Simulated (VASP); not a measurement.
Wanted: the native input for a VASP 6.6.1 run.

* Task: single point
* Functional: PBEsol
* Potentials or basis: VASP PAW PBE potentials, release 64 (Te, As)
* Cutoff: 520 eV
* k mesh: 6 × 6 × 6
* Occupations: gaussian, width 0.1 eV
* Spin: no spin polarisation
* Dipole correction: no
* Further INCAR settings: ALGO = Normal; EDIFF = 1e-07; NBANDS = 25

The structure of TeAs2 lies in POSCAR:

```
TeAs2
1.0
   -3.5384250182      3.6113235512      2.9204786852
    3.6029591789     -3.6337322061      3.0256330610
    3.4839869243      3.5792941122     -2.9475811904
Te As
2 4
Direct
    0.7534941941      0.2489875637      0.5005901135
   -0.0037434029      0.0087942455      0.0005062483
    0.3766980008      0.6212238959      0.2529450446
    0.3567793491      0.1190369637      0.7438269195
    0.3730038209      0.6273384098      0.7633821795
    0.8700221555      0.6288698902      0.2490186865
```

This cell differs from its parent crystal: atoms moved at random and the cell strained at random.

One way to write it, as run:

INCAR

```
SYSTEM = TeAs2
  ALGO = Normal
  EDIFF = 1E-7
  ENCUT = 520
  GGA = PS
  ISIF = 2
  ISMEAR = 0
  LASPH = .TRUE.
  LCHARG = .TRUE.
  LELF = .TRUE.
  LREAL = .FALSE.
  LVHAR = .TRUE.
  LWAVE = .FALSE.
  NBANDS = 25
  NELM = 80
  PREC = Accurate
  SIGMA = 0.1
```

KPOINTS

```
k-points
0
G
  6 6 6
  0 0 0
```

Potentials or basis: VASP PAW PBE potentials, release 64 (Te, As).

Launch:

```console
$ cat potpaw_PBE.64/Te/POTCAR potpaw_PBE.64/As/POTCAR > POTCAR
$ mpirun -np 1 vasp_std > vasp.out
```

Results of the run:

The pressure is -4.7 GPa and the largest force is 0.342 eV/Å. The band gap on the k mesh is zero (band 16 reaches 5.61 eV, above the bottom of band 17 at 5.02 eV).

Caveat: the cell differs from its parent crystal (atoms moved at random and the cell strained at random); the PAW data sets were made with another functional, which shifts forces and pressure a little; spin-orbit coupling is left out, which moves the levels of the heavy elements.

It took 4.1 min on 1 thread of Intel(R) Xeon(R) 6975P-C (Granite Rapids) (shared host), peak memory 0.55 GiB.
